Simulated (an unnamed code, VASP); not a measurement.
Two plane-wave programs on SbAu2

INCAR

```
  PREC = Accurate
  ENCUT = 600
  EDIFF = 1E-6
  ISMEAR = 0
  SIGMA = 0.1
  LREAL = F
  LASPH = T
  NELM = 100
  ALGO = Normal
  ISIF = 3
  LWAVE = F
  LCHARG = F
  GGA = PE
  IBRION = 2
  NSW = 90
  EDIFFG = -0.04
```

KPOINTS

```
Automatic mesh
0
Gamma
  6 6 4
```

POSCAR

```
SbAu2
1.0
    4.0181667951      0.0000000000      0.0000000000
   -2.0090833975      3.4798345212      0.0000000000
    0.0000000000      0.0000000000      4.3385521874
Sb Au
1 2
Direct
    0.0000000000      0.0000000000      0.0000000000
    0.3333333333      0.6666666667      0.5000000000
    0.6666666667      0.3333333333      0.5000000000
```

Input for the unnamed code:

```yaml
crystal:
  lattice:
    - [4.0181667951, 0.0, 0.0]
    - [-2.0090833975, 3.4798345212, 0.0]
    - [0.0, 0.0, 4.3385521874]
  atoms:
    - { symbol: Sb, position: [0.0, 0.0, 0.0] }
    - { symbol: Au, position: [0.3333333333, 0.6666666667, 0.5] }
    - { symbol: Au, position: [0.6666666667, 0.3333333333, 0.5] }
basis:
  ecutwfc: 420
kpoints:
  mp_grid: { grid: [6, 6, 4] }
hamiltonian:
  xc: pbe
scf:
  occupations: { method: gaussian, width: 0.1 }
  lower_state_search: "off"
output:
  forces: true
  stress: true
  eigenvalues: true
relax:
  adjacent_minimum: "off"
  f_tol: 0.04
  max_steps: 70
  cell: { stress_tol: 0.4 }
```

Alike in both runs: task relaxation of cell and atoms; functional PBE; k mesh 6 × 6 × 4; occupations gaussian, width 0.1 eV; no spin polarisation.

|  | VASP | unnamed code |
| --- | --- | --- |
| version | VASP 6.6.1 | unnamed code |
| potentials or method | VASP PAW PBE potentials, release 64 (Sb, Au) | scalar-relativistic, plane waves, PAW |
| plane-wave cutoff (eV) | 600 | 420 |
| valence electrons in the cell | 27 | 53 |

```tsv
	VASP	unnamed code	unnamed code less VASP
gap on the k mesh at the Fermi level, each at its own relaxed structure (eV)	none	none	-
relaxed volume (Å³/atom)	22.06	22.11	+0.048
relaxed length of the cell vector where the two differ most in proportion (Å)	4.661	4.667	+0.0054
```

A gap of «none» marks a metal or a gap that the smearing closes. VASP's potentials hold 27 valence electrons a cell and the unnamed code's 53, so a difference there can come from the potentials and not from the codes.

The k mesh is coarse, so the values compare programs but aren't converged. Neither program's run includes spin-orbit coupling.

How long it took:

|  | unnamed code | VASP |
| --- | --- | --- |
| wall time | 21 s | not given |
| run on | 1 thread | 1 core |
| processor | Arm Neoverse V2 | AMD EPYC 9R45 (Zen 5) |
| launch command | `dft run input.yaml --threads 1 --pin off --max-ram 2560MiB --backend cpu --events-out ev --progress --plain --runs-dir out` | `mpirun -np 1 vasp_std > vasp.out` |

Each run was timed once on a shared host, so it is rough. The unnamed code's time covers its whole relaxation, of 11 steps. The unnamed code was a development build. These times show the scale of the cost.
